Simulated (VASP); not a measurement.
# TaS2 in VASP: single point with PBEsol+D3(BJ)

Aim: the single point of TaS2 with PBEsol+D3(BJ).

All numbers are computed with VASP 6.6.1; they aren't measurements. Logs are shortened: lines on timing, memory, paths and dates and some standing lists are left out, and cuts for length are marked.

## 1. The cell of the first run

The cell holds a slab with vacuum, 3 atoms: a = 3.228 Å, b = 3.228 Å, c = 24.520 Å, α = 90.00°, β = 90.00°, γ = 120.00°.

## 2. Single point, PBEsol+D3(BJ)

The input, INCAR:

```
  ALGO = Normal
  DIPOL = 0.5 0.5 0.380
  EDIFF = 1E-6
  ENCUT = 400
  GGA = PS
  GGA_COMPAT = False
  IDIPOL = 3
  ISIF = 2
  ISMEAR = 0
  IVDW = 12
  LASPH = True
  LCHARG = True
  LDIPOL = True
  LELF = True
  LREAL = False
  LVACPOTAV = True
  LVHAR = True
  LWAVE = False
  NBANDS = 18
  NELM = 120
  NELMDL = -8
  PREC = Accurate
  SIGMA = 0.04
```

The input, KPOINTS:

```
k-points
0
Gamma
  12 12 1
```

The input, POSCAR:

```
TaS2
1.0
    3.2277827232      0.0000000000      0.0000000000
   -1.6138913616      2.7953418362      0.0000000000
    0.0000000000      0.0000000000     24.5200000000
S Ta
2 1
Direct
    0.6666666667      0.3333333333      0.3160428094
    0.6666666667      0.3333333333      0.4446196683
    0.3333333333      0.6666666667      0.3804580376
```

Potentials or basis: VASP PAW PBE potentials, release 64 (S, Ta_pv).

Started as:

```bash
$ cat potpaw_PBE.64/S/POTCAR potpaw_PBE.64/Ta_pv/POTCAR > POTCAR
$ mpirun -np 1 vasp_std > vasp.out
```

OUTCAR:

```text
EDIFF = 1E-6
   ENCUT = 400
   GGA = PS
   ISIF = 2
   ISMEAR = 0
   IVDW = 12
   LASPH = True
   LREAL = False
   NELM = 120
   NELMDL = -8
   PREC = Accurate
 IVDW          = 12

 ion  position               nearest neighbor table
   1  0.667  0.333  0.316-   3 2.44   3 2.44   3 2.44
   2  0.667  0.333  0.445-   3 2.44   3 2.44   3 2.44
   3  0.333  0.667  0.380-   2 2.44   2 2.44   2 2.44   1 2.44   1 2.44   1 2.44

  LATTYP: Found a hexagonal cell.
 ALAT       =     3.2277827232
 C/A-ratio  =     7.5965460202

  Lattice vectors:

 A1 = (   3.2277827232,   0.0000000000,   0.0000000000)
 A2 = (  -1.6138913616,   2.7953418362,   0.0000000000)
 A3 = (   0.0000000000,   0.0000000000,  24.5200000000)

Analysis of symmetry for initial positions (statically):
=====================================================================
 Subroutine PRICEL returns:
 Original cell was already a primitive cell.

 Routine SETGRP: Setting up the symmetry group for a
 hexagonal supercell.

 Subroutine GETGRP returns: Found  6 space group operations
 (whereof  6 operations were pure point group operations)
 out of a pool of 24 trial point group operations.

The static configuration has the point symmetry C_3v.

Analysis of symmetry for dynamics (positions and initial velocities):
=====================================================================
 Subroutine PRICEL returns:
 Original cell was already a primitive cell.

 Routine SETGRP: Setting up the symmetry group for a
 hexagonal supercell.

 Subroutine GETGRP returns: Found  6 space group operations
 (whereof  6 operations were pure point group operations)
 out of a pool of 24 trial point group operations.

The dynamic configuration has the point symmetry C_3v.

 Subroutine INISYM returns: Found  6 space group operations
 (whereof  6 operations are pure point group operations),
 and found     1 'primitive' translations

----------------------------------------------------------------------------------------

                                     Primitive cell

  volume of cell :     221.2380

  direct lattice vectors                    reciprocal lattice vectors
     3.227782723  0.000000000  0.000000000     0.309810197  0.178869000  0.000000000
    -1.613891362  2.795341836  0.000000000     0.000000000  0.357738001  0.000000000
     0.000000000  0.000000000 24.520000000     0.000000000  0.000000000  0.040783034

  length of vectors
     3.227782723  3.227782723 24.520000000     0.357738001  0.357738001  0.040783034

  position of ions in fractional coordinates (direct lattice)
     0.666666667  0.333333333  0.316042809
     0.666666667  0.333333333  0.444619668
     0.333333333  0.666666667  0.380458038

  ion indices of the primitive-cell ions
   primitive index   ion index
                 1           1
                 2           2
                 3           3

----------------------------------------------------------------------------------------

 KPOINTS: k-points

Automatic generation of k-mesh.
 Grid dimensions read from file:
 generate k-points for:   12   12    1

 Generating k-lattice:

  Cartesian coordinates                     Fractional coordinates (reciprocal lattice)
     0.025817516  0.014905750  0.000000000     0.083333333  0.000000000  0.000000000
     0.000000000  0.029811500  0.000000000     0.000000000  0.083333333  0.000000000
     0.000000000  0.000000000  0.040783034     0.000000000  0.000000000  1.000000000

  Length of vectors
     0.029811500  0.029811500  0.040783034

  Shift w.r.t. Gamma in fractional coordinates (k-lattice)
     0.000000000  0.000000000  0.000000000

 Subroutine IBZKPT returns following result:
 ===========================================

 Found     19 irreducible k-points:

 Following reciprocal coordinates:
            Coordinates               Weight
  0.000000  0.000000  0.000000      1.000000
  0.083333  0.000000  0.000000      6.000000
  0.166667 -0.000000  0.000000      6.000000
  0.250000  0.000000  0.000000      6.000000
  0.333333 -0.000000  0.000000      6.000000
  0.416667 -0.000000  0.000000      6.000000
[... 11 lines left out ...]
  0.333333  0.250000  0.000000     12.000000
  0.333333  0.333333  0.000000      2.000000
   k-points           NKPTS =     19   k-points in BZ     NKDIM =     19   number of bands    NBANDS=     18
   number of dos      NEDOS =    301   number of ions     NIONS =      3
   total plane-waves  NPLWV =  92160
   dimension x,y,z NGX =    24 NGY =   24 NGZ =  160
   dimension x,y,z NGXF=    48 NGYF=   48 NGZF=  320
   ions per type =               2   1
   NGX,Y,Z   is equivalent  to a cutoff of  12.36, 12.36, 10.85 a.u.
   NGXF,Y,Z  is equivalent  to a cutoff of  24.72, 24.72, 21.70 a.u.
 SYSTEM =  unknown system
   PREC   = accura    normal or accurate (medium, high low for compatibility)
   ISTART =      0    job   : 0-new  1-cont  2-samecut
   ICHARG =      2    charge: 1-file 2-atom 10-const
   ISPIN  =      1    spin polarized calculation?
   LNONCOLLINEAR =      F non collinear calculations
   LSORBIT =      F    spin-orbit coupling
   LASPH  =      T    aspherical Exc in radial PAW
   ENCUT  =  400.0 eV  29.40 Ry    5.42 a.u.   5.26  5.26 39.99*2*pi/ulx,y,z
   NELM   =    120;   NELMIN=  2; NELMDL= -8     # of ELM steps
   EDIFF  = 0.1E-05   stopping-criterion for ELM
   LREAL  =      F    real-space projection
   EDIFFG = 0.1E-04   stopping-criterion for IOM
   NSW    =      0    number of steps for IOM
   IBRION =     -1    ionic relax: 0-MD 1-quasi-New 2-CG
   NFREE  =      0    steps in history (QN), initial steepest desc. (CG)
   ISIF   =      2    stress and relaxation
   ISYM   =      2    0-nonsym 1-usesym 2-fastsym
   POTIM  = 0.5000    time-step for ionic-motion
   TEBEG  =    0.0;   TEEND  =   0.0 temperature during run
   PSTRESS=    0.0 pullay stress
   NELECT =      23.0000    total number of electrons
   NUPDOWN=      -1.0000    fix difference up-down
   EMIN   =  10.00;   EMAX   =-10.00  energy-range for DOS
   EFERMI =   0.00;   METHOD = LEGACY
   ISMEAR =     0;   SIGMA  =   0.04  broadening in eV -4-tet -1-fermi 0-gaus
   EFERMI_NEDOS =   21; number of points for ismear=-14 and -15
   IALGO  =     38    algorithm
   IMIX   =      4    mixing-type and parameters
     AMIX     =   0.40;   BMIX     =  1.00
     AMIX_MAG =   1.60;   BMIX_MAG =  1.00
  volume/ion in A,a.u.               =      73.75       497.66
  Fermi-wavevector in a.u.,A,eV,Ry     =   0.769776  1.454665  8.062196  0.592555
  Thomas-Fermi vector in A             =   1.870837
   LORBIT       =      0    0 simple, 1 ext, 2 COOP (PROOUT), +10 PAW based schemes
   GGA     = PS    functional components
   LHFCALC =     F    Hartree Fock is set to
   AEXX    =    0.0000 exact exchange contribution
   IVDW    =    12    specifies the selected vdW correction
   LEPSILON=     F    determine dielectric tensor
   LRPA    =     F    only Hartree local field effects (RPA)
 non-spin polarized calculation
 Gauss-broadening in eV      SIGMA  =   0.04
  energy-cutoff  :      400.00
  volume of cell :      221.24
 maximum number of plane-waves:      4042
 NGX is ok and might be reduce to    24
   NGX = 11   NGY = 11   NGZ = 79

 dipolmoment           0.000000      0.000000      0.000235 electrons x Angstroem

 number of electron      23.0000007 magnetization

 dipolmoment           0.000000      0.000000     -0.000749 electrons x Angstroem

 Free energy of the ion-electron system (eV)
  ---------------------------------------------------
  ext. energy  EPLUGINS =         0.00000000
  ---------------------------------------------------
  free energy    TOTEN  =       -24.54928147 eV

  energy without entropy =      -24.54723131  energy(sigma->0) =      -24.54825639

 E-fermi :  -3.2080     XC(G=0):  -3.0955

 val. band max:       -3.2366612997   @ k =   0.1667   0.1667   0.0000
 cond. band min:      -3.0688404270   @ k =   0.3333   0.1667   0.0000
 fundamental gap:      0.1678208727
 Fermi energy:        -3.2079774874

 k-point     1 :       0.0000    0.0000    0.0000
  band No.  band energies     occupation
      1     -37.4222      2.00000
      2     -37.2265      2.00000
      3     -37.2265      2.00000
      4     -17.4133      2.00000
      5     -15.7790      2.00000
      6      -9.0360      2.00000
[... 10 lines left out ...]
     17       1.9585      0.00000
     18       2.4880      0.00000

 k-point     2 :       0.0833    0.0000    0.0000
  band No.  band energies     occupation
      1     -37.4166      2.00000
      2     -37.2559      2.00000
      3     -37.2331      2.00000
      4     -17.3000      2.00000
      5     -15.7433      2.00000
      6      -8.8997      2.00000
[... 10 lines left out ...]
     17       2.3621      0.00000
     18       2.6252      0.00000

 k-point     3 :       0.1667   -0.0000    0.0000
  band No.  band energies     occupation
      1     -37.4012      2.00000
      2     -37.3353      2.00000
      3     -37.2512      2.00000
      4     -16.9790      2.00000
      5     -15.6418      2.00000
      6      -8.5309      2.00000
[... 10 lines left out ...]
     17       2.9178      0.00000
     18       3.0181      0.00000

 k-point     4 :       0.2500    0.0000    0.0000
  band No.  band energies     occupation
      1     -37.4419      2.00000
      2     -37.3802      2.00000
      3     -37.2757      2.00000
      4     -16.5065      2.00000
      5     -15.4935      2.00000
      6      -8.1462      2.00000
[... 10 lines left out ...]
     17       3.4815      0.00000
     18       3.6213      0.00000

 k-point     5 :       0.3333   -0.0000    0.0000
  band No.  band energies     occupation
      1     -37.5464      2.00000
      2     -37.3590      2.00000
      3     -37.3002      2.00000
      4     -15.9790      2.00000
      5     -15.3314      2.00000
      6      -8.4355      2.00000
[... 10 lines left out ...]
     17       3.8011      0.00000
     18       4.2935      0.00000

 k-point     6 :       0.4167   -0.0000    0.0000
  band No.  band energies     occupation
      1     -37.6216      2.00000
      2     -37.3435      2.00000
      3     -37.3180      2.00000
      4     -15.5405      2.00000
      5     -15.2018      2.00000
      6      -8.9398      2.00000
[... 10 lines left out ...]
     17       3.1274      0.00000
     18       4.7034      0.00000

 k-point     7 :       0.5000    0.0000    0.0000
  band No.  band energies     occupation
      1     -37.6489      2.00000
      2     -37.3378      2.00000
      3     -37.3245      2.00000
      4     -15.3645      2.00000
      5     -15.1516      2.00000
      6      -9.1443      2.00000
[... 10 lines left out ...]
     17       2.5204      0.00000
     18       4.8455      0.00000

 k-point     8 :       0.0833    0.0833    0.0000
  band No.  band energies     occupation
      1     -37.4061      2.00000
      2     -37.3088      2.00000
      3     -37.2469      2.00000
      4     -17.0827      2.00000
      5     -15.6745      2.00000
      6      -8.6438      2.00000
[... 10 lines left out ...]
     17       2.7854      0.00000
     18       2.8914      0.00000
[... 124 lines left out ...]
     17       4.4398      0.00000
     18       4.7521      0.00000

 k-point    15 :       0.3333    0.1667    0.0000
  band No.  band energies     occupation
      1     -37.5964      2.00000
      2     -37.3796      2.00000
      3     -37.3378      2.00000
      4     -15.3822      2.00000
      5     -15.1328      2.00000
      6      -8.6070      2.00000
[... 10 lines left out ...]
     17       3.6337      0.00000
     18       5.2888      0.00000

 k-point    16 :       0.4167    0.1667    0.0000
  band No.  band energies     occupation
      1     -37.6145      2.00000
      2     -37.3910      2.00000
      3     -37.3329      2.00000
      4     -15.2276      2.00000
      5     -15.0838      2.00000
      6      -8.7372      2.00000
[... 10 lines left out ...]
     17       3.0659      0.00000
     18       5.7880      0.00000

 k-point    17 :       0.2500    0.2500    0.0000
  band No.  band energies     occupation
      1     -37.5716      2.00000
      2     -37.4054      2.00000
      3     -37.3378      2.00000
      4     -15.3880      2.00000
      5     -15.1265      2.00000
      6      -8.3518      2.00000
[... 10 lines left out ...]
     17       4.1986      0.00000
     18       5.1627      0.00000

 k-point    18 :       0.3333    0.2500    0.0000
  band No.  band energies     occupation
      1     -37.5765      2.00000
      2     -37.4477      2.00000
      3     -37.3301      2.00000
      4     -15.1486      2.00000
      5     -15.0422      2.00000
      6      -8.3193      2.00000
[... 10 lines left out ...]
     17       3.7294      0.00000
     18       5.0341      0.00000

 k-point    19 :       0.3333    0.3333    0.0000
  band No.  band energies     occupation
      1     -37.5445      2.00000
      2     -37.4975      2.00000
      3     -37.3272      2.00000
      4     -15.0622      2.00000
      5     -15.0051      2.00000
      6      -8.3819      2.00000
[... 10 lines left out ...]
     17       3.9932      0.00000
     18       4.4588      0.00000

------------------------ aborting loop because EDIFF is reached ----------------------------------------

 vacuum level on the upper side and lower side of the slab       (xc-potential included)        -0.125        -0.112

 Edisp (eV)   -0.73670

 E8    (eV) :    -0.5015

  FORCE on cell =-STRESS in cart. coord.  units (eV):
  Direction    XX          YY          ZZ          XY          YZ          ZX
  --------------------------------------------------------------------------------------
  -------------------------------------------------------------------------------------
  Total       1.49370     1.49370     0.11387     0.00000     0.00000    -0.00000
  in kB      10.81715    10.81715     0.82462     0.00000     0.00000    -0.00000
  external pressure =        7.49 kB  Pullay stress =        0.00 kB

 VOLUME and BASIS-vectors are now :
 -----------------------------------------------------------------------------
  energy-cutoff  :      400.00
  volume of cell :      221.24
      direct lattice vectors                 reciprocal lattice vectors
     3.227782723  0.000000000  0.000000000     0.309810197  0.178869000  0.000000000
    -1.613891362  2.795341836  0.000000000     0.000000000  0.357738001  0.000000000
     0.000000000  0.000000000 24.520000000     0.000000000  0.000000000  0.040783034

 POSITION                                       TOTAL-FORCE (eV/Angst)
 -----------------------------------------------------------------------------------
      1.61389      0.93178      7.74937         0.000000     -0.000000     -0.004691
      1.61389      0.93178     10.90207         0.000000     -0.000000      0.084620
     -0.00000      1.86356      9.32883        -0.000000      0.000000     -0.079929
 -----------------------------------------------------------------------------------
    total drift:                               -0.000000      0.000000      0.000040

  FREE ENERGIE OF THE ION-ELECTRON SYSTEM (eV)
  ---------------------------------------------------
  free  energy   TOTEN  =       -25.2859796084 eV

  energy  without entropy=      -25.2839294451  energy(sigma->0) =      -25.28495453

 vacuum level on the upper side and lower side of the slab         2.714         2.729
```

Wall time 2 min (1 thread of Intel Xeon Platinum 8259CL at 2.50GHz (Skylake/Cascade Lake), shared host); peak memory 0.29 GiB.

What came out:

```
Free energy                     : -25.2860 eV
Largest force                   : 0.085 eV/Å
Band gap on the k mesh          : zero (an odd number of electrons rules out a gap without spin polarisation)
Dispersion energy per atom      : -0.246 eV
Work function of the upper face : 5.92 eV
Work function of the lower face : 5.94 eV
```

Forces in eV/Å, atoms in the order of the input:
```
S    0.000  0.000 -0.005
S    0.000  0.000  0.085
Ta   0.000  0.000 -0.080
```

Levels at points of the mesh, in eV from the Fermi level:
```
           k point  band 7  band 8  band 9  band 10  band 11  band 12  band 13  band 14  band 15  band 16
(0.00, 0.00, 0.00)   -2.19   -2.19   -1.70    -0.98    -0.98     0.87     3.63     3.63     3.66     3.66
(0.50, 0.00, 0.00)   -4.60   -3.86   -2.78    -1.66    -0.91    -0.26     4.20     4.48     4.67     5.66
```

Caveat: the PAW data sets were made with another functional, which shifts forces and pressure a little; spin-orbit coupling is left out, which moves the levels of the heavy elements.

The gap in the log of VASP goes by the Fermi energy; the results here count the filled bands.